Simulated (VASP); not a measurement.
# KHI: single point with LDA

The system is KHI.

```
I K H
1.0
     4.70834    0.00000    0.00000
     0.00000    4.70834    0.00000
     0.00000    0.00000    7.73940
I K H
2 2 2
Direct
  0.25000 0.25000 0.65780
  0.75000 0.75000 0.34220
  0.25000 0.25000 0.17670
  0.75000 0.75000 0.82330
  0.75000 0.25000 0.00000
  0.25000 0.75000 0.00000
```

* Program: VASP 6.6.1
* Task: single point
* Functional: LDA
* Potentials or basis: VASP PAW LDA potentials, release 64 (I, K_sv, H)
* Cutoff: 500 eV
* k mesh: 4 × 4 × 3
* Occupations: methfessel-paxton, width 0.2898 eV
* Spin: no spin polarisation

```json
{"Pressure": "-2.1 GPa", "Largest force": "0.512 eV/Å", "Band gap on the k mesh": "zero (bands 17 and 18 overlap by 0.72 eV)"}
```

Forces on the atoms (eV/Å):
```
I    0.000  0.000  0.512
I    0.000  0.000 -0.512
K    0.000  0.000  0.105
K    0.000  0.000 -0.105
H    0.000  0.000  0.000
H    0.000  0.000  0.000
```

Stress tensor (GPa, compression positive):
```
-1.34  0.00  0.00
 0.00 -1.34  0.00
 0.00  0.00 -3.77
```

Levels at points of the mesh, in eV from the Fermi level:
| k point | band 15 | band 16 | band 17 | band 18 | band 19 | band 20 |
| --- | --- | --- | --- | --- | --- | --- |
| (0.00, 0.00, 0.00) | -0.47 | -0.29 | -0.29 | -0.10 | 5.46 | 5.73 |
| (0.50, 0.00, 0.00) | -0.74 | -0.74 | 0.31 | 0.31 | 5.52 | 5.52 |
| (0.50, 0.50, 0.00) | -0.83 | -0.83 | -0.41 | -0.41 | 4.65 | 4.65 |

It took 35 s on 1 thread of Intel Xeon 8481C, on a shared host, peak memory 0.23 GiB.

Caveat: spin-orbit coupling is left out, which moves the levels of the heavy elements.
